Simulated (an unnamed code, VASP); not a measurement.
Mo in VASP and in the unnamed code

```
Mo
1.0
    -1.57521    1.51220    1.57521
     1.57521   -1.51220    1.57521
     1.57521    1.51220   -1.57521
Mo
1
Cartesian
  0.0000 0.0000 0.0000
```

Change from the starting cell: strain -0.0400 x Voigt [0, 1, 0, 0, 0, 0], atoms carried along.

Alike in both runs: task single point; functional r2SCAN; k mesh 26 × 26 × 26; occupations gaussian, width 0.15 eV; no spin polarisation.

|  | VASP | unnamed code |
| --- | --- | --- |
| version | VASP 6.6.1 | unnamed code |
| potentials or method | VASP PAW PBE potentials, release 64 (Mo_sv) | scalar-relativistic, plane waves, PAW |
| plane-wave cutoff (eV) | 520 | 500 |
| valence electrons in the cell | 14 | 14 |

The unnamed code gave:

- gap on the k mesh at the Fermi level (eV): none
- pressure (GPa): 12.4
- traceless stress, the component that is largest in VASP (GPa): 10.23

Task: Which values does VASP return?

Result: gap on the k mesh at the Fermi level (eV): none; pressure (GPa): 13.8; traceless stress, the component that is largest in VASP (GPa): 10.23.

VASP's potentials were made for PBE, not for r2SCAN. A gap of «none» marks a metal or a gap that the smearing closes. The functional is the same, so the differences come from potentials, cutoffs and numerics.

Run times:

- unnamed code: 58 s of wall time on 1 thread of an Intel Xeon at 2.5 GHz (Skylake/Cascade Lake), started by `dft run input.yaml --threads 1 --pin off --max-ram 2560MiB --backend cpu --events-out ev --progress --plain --runs-dir out`.

Each time is that of a single run on a host shared with other jobs, which can slow it. A time includes anything else that the run computed. The unnamed code was a development build. These times show the scale of the cost.
